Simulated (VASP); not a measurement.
Runs of VASP 6.6.1 on CuO. The structure is that of space group P4/mmm (No. 123), or close to it. The cells are those of the table. 

```tsv
task	level	potentials or basis	U	cell	k mesh	cutoff (eV)	gap on the mesh (eV)	pressure (GPa)	relaxed volume (Å³/atom)
relaxation of cell and atoms	PBEsol	VASP PAW PBE potentials, release 64 (Cu, O)	-	relaxed to 20 GPa from a = 4.161, b = 4.161, c = 3.888 Å, 6 atoms	7 × 7 × 7	600	none	20.0	-
relaxation of cell and atoms	LDA	VASP PAW LDA potentials, release 64 (Cu, O)	-	relaxed from a = 4.161, b = 4.161, c = 3.888 Å, 6 atoms	7 × 7 × 7	600	none	-0.1	10.39
relaxation of cell and atoms	PBEsol	VASP PAW PBE potentials, release 64 (Cu, O)	-	relaxed to 30 GPa from a = 4.161, b = 4.161, c = 3.888 Å, 6 atoms	7 × 7 × 7	600	none	29.9	-
single point	PBEsol+U	VASP PAW PBE potentials, release 64 (Cu_sv_GW, O)	Cu d U = 4.5 eV	a = 4.161, b = 4.161, c = 3.888 Å, 6 atoms	7 × 7 × 7	820	none	(a)	-
single point	PBE+U	VASP PAW PBE potentials, release 64 (Cu, O)	Cu d U = 5.3 eV	a = 4.161, b = 4.161, c = 3.888 Å, 6 atoms	7 × 7 × 7	520	none	-0.9	-
single point	PBEsol	VASP PAW PBE potentials, release 64 (Cu_sv_GW, O)	-	a = 4.108, b = 4.108, c = 3.840 Å, 6 atoms	7 × 7 × 7	820	none	-0.6	-
relaxation of cell and atoms	RPBE	VASP PAW PBE potentials, release 64 (Cu, O)	-	relaxed from a = 4.161, b = 4.161, c = 3.888 Å, 6 atoms	7 × 7 × 7	600	none	0.0	12.04
single point	PBEsol	VASP PAW PBE potentials, release 64 (Cu_sv_GW, O)	-	a = 4.161, b = 4.161, c = 3.888 Å, 6 atoms	6 × 6 × 6	820	none	-6.0	-
single point	LDA	VASP PAW LDA potentials, release 64 (Cu_sv_GW, O)	-	a = 4.161, b = 4.161, c = 3.888 Å, 6 atoms	7 × 7 × 7	820	none	(b)	-
relaxation of cell and atoms	r2SCAN+D3(BJ)	VASP PAW PBE potentials, release 64 (Cu, O)	-	relaxed from a = 4.161, b = 4.161, c = 3.888 Å, 6 atoms	7 × 7 × 7	600	none	0.0	(c)
```

Alike in all rows: no spin polarisation; smearing fermi-dirac 0.05 eV.

Question: Fill in the values left out.

Answer: (a) -6.9; (b) -11.8; (c) 10.74.

Caveats: an odd number of electrons without spin polarisation forces a metal; a magnetic or distorted state may lie lower; semilocal functionals often make such compounds metallic where correlation or magnetic order opens a gap, which also shifts bond lengths (at least some runs); the PAW data sets were made with another functional, which shifts forces and pressure a little (at least some runs); the cell is relaxed towards a set pressure, so the run minimises the enthalpy, not the energy (at least some runs); the cell stands under tension (at least some runs); U without spin polarisation on a metal has little footing (at least some runs).

A gap of «none» marks levels without a gap at the run's occupations.

The runs don't all hold the same shells in valence.

Run times: 10 timed runs behind this (inputs of 6 atoms) took 2.4 to 20 min of wall time each (median 10 min), on one MPI rank of various AMD EPYC and Intel Xeon processors. For example: PBE+U single point, 3 min; PBEsol single point (2 runs), 2.4 to 3.6 min each; LDA single point, 8.3 min; PBEsol cell relaxation (2 runs), 12 to 13 min each; LDA cell relaxation, 19 min; RPBE cell relaxation, 20 min. Launch command: `mpirun -np 1 vasp_std > vasp.out`. Each time covers all that its run computed. The hosts were shared with other jobs.
